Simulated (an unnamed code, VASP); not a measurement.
One calculation of LiSc2, two programs

```
CELL_PARAMETERS angstrom
1.62058 0.93564 7.78142
-1.62058 0.93564 7.78142
0.00000 -1.87128 7.78142
ATOMIC_POSITIONS crystal
Li 0.00000 0.00000 0.00000
Sc 0.77924 0.77924 0.77924
Sc 0.22076 0.22076 0.22076
```

Alike in both runs: functional PBE; k mesh 6 × 6 × 6; occupations gaussian, width 0.1 eV; no spin polarisation.

The unnamed code relaxed the structure, and its values are those at the end. VASP's run is a single point on that final structure, the one shown.

|  | VASP | unnamed code |
| --- | --- | --- |
| version | VASP 6.6.1 | unnamed code |
| potentials or method | VASP PAW PBE potentials, release 64 (Li_sv, Sc_sv) | scalar-relativistic, plane waves, PAW |
| plane-wave cutoff (eV) | 520 | 420 |
| valence electrons in the cell | 25 | 25 |

|  | VASP | unnamed code | unnamed code less VASP |
| --- | --- | --- | --- |
| gap on the k mesh at the Fermi level (eV) | none | none | - |
| rms of the force components (eV/Å) | 0.013 | 0.009 | -0.0034 |

A gap of «none» marks a metal or a gap that the smearing closes.

The k mesh is coarse, so the values compare programs but aren't converged. Noted on VASP's run: the cutoff is under 1.25 times that of the potentials, so the pressure is a little rough.

Time and hardware:

|  | unnamed code | VASP |
| --- | --- | --- |
| wall time | 32 s | not given |
| run on | 1 thread | 1 core |
| processor | Arm Neoverse V1 | virtual AMD Turin |
| launch command | `dft run input.yaml --threads 1 --pin off --max-ram 2560MiB --backend cpu --events-out ev --progress --plain --runs-dir out` | `mpirun -np 1 vasp_std > vasp.out` |

Each run was timed once on a shared host, so it is rough. The unnamed code's time covers its whole relaxation, of 15 steps. The unnamed code was a development build. These times show the scale of the cost.
